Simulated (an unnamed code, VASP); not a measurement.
# MoSeO: VASP beside the unnamed code

```
Mo O Se
1.0
     3.05772    0.00000    0.00000
    -1.52886    2.64806    0.00000
     0.00000    0.00000   30.15497
Mo O Se
1 1 1
Cartesian
  0.0000 1.7654 9.2174
  1.5289 0.8827 10.3199
  1.5289 0.8827 7.4628
```

Alike in both runs: task single point; functional PBE; k mesh 12 × 12 × 1; no spin polarisation.

|  | VASP | unnamed code |
| --- | --- | --- |
| version | VASP 6.6.1 | unnamed code |
| potentials or method | VASP PAW PBE potentials, release 64 (Mo_sv, O, Se) | plane waves, PAW |
| plane-wave cutoff (eV) | 520 | 420 |
| occupations | gaussian, width 0.01 eV | fixed |
| valence electrons in the cell | 26 | 36 |

```csv
,VASP,unnamed code,unnamed code less VASP
gap on the k mesh at the Fermi level (eV),0.79,0.79,0.000
rms of the force components (eV/Å),0.167,0.145,-0.0221
```

Atom by atom the forces differ by 0.022 eV/Å (rms over components). VASP's potentials hold 26 valence electrons a cell and the unnamed code's 36, so a difference there can come from the potentials and not from the codes.

Run times:

- unnamed code: 8.1 s of wall time on 2 threads of an Arm Neoverse V1, started by `dft run input.yaml --threads 2 --pin off --max-ram 2764MiB --backend cpu --events-out ev --progress --plain --runs-dir out`.

Each run was timed once on a shared host, so it is rough. A time includes anything else that the run computed. The unnamed code was a development build. These times show the scale of the cost.
